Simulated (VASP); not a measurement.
Write the native input for VASP 6.6.1 that does the following.

```yaml
Task: single point
Functional: PBE
Potentials_or_basis: VASP PAW PBE potentials, release 64 (Ba_sv, F_h)
Cutoff: 910 eV
k_mesh: 2 × 4 × 4
Occupations: fermi-dirac, width 0.1 eV
Spin: no spin polarisation
Dipole_correction: no
Further_INCAR_settings: ALGO = Normal; EDIFF = 1e-06; NBANDS = 33
```

The structure of BaF2 lies in POSCAR:

```
BaF2
1.0
   -3.1321080000      6.2566140000      3.1575960000
    3.1431740000      0.0029920000      3.1626770000
    3.1346410000      3.1238100000      0.0115260000
Ba F
2 4
Direct
    0.9933659825      0.0253384852      0.9877757207
    0.4952064725      0.5117699334      0.0156190791
    0.1236736821      0.3737510761      0.2303959734
    0.6314446581      0.8579751297      0.2062870182
    0.3626372388      0.1530910720      0.7238845277
    0.8473133653      0.6660900583      0.7142112979
```

One way to write it, as run:

INCAR

```
PREC = Accurate ; ENCUT = 910
EDIFF = 1E-6 ; ISMEAR = -1
SIGMA = 0.1 ; LREAL = False
LASPH = True ; NELM = 120
ALGO = Normal ; ISIF = 2
LWAVE = False ; LCHARG = False
GGA = PE ; NBANDS = 33
GGA_COMPAT = False
```

KPOINTS

```
regular mesh
0
Gamma
  2 4 4
```

Potentials or basis: VASP PAW PBE potentials, release 64 (Ba_sv, F_h).

The run is started by

```console
$ cat potpaw_PBE.64/Ba_sv/POTCAR potpaw_PBE.64/F_h/POTCAR > POTCAR
$ mpirun -np 1 vasp_std > vasp.out
```

It gave:

The pressure is 1.2 GPa and the largest force is 1.066 eV/Å. The band gap on the k mesh is 6.47 eV.

Caveat: the k points lie up to 0.43 Å⁻¹ apart; the cutoff is under 1.25 times the usual one of these potentials, so pressure, stress and relaxed cells hold a basis-set (Pulay) error; spin-orbit coupling is left out, which moves the levels of the heavy elements; forces of over 1 eV/Å act on the atoms, so gaps and moduli don't describe the material at rest.

Run time: 14 min on 1 thread of AMD EPYC 7R43 64-Core Processor (Zen 3), on a shared host, peak memory 0.44 GiB.
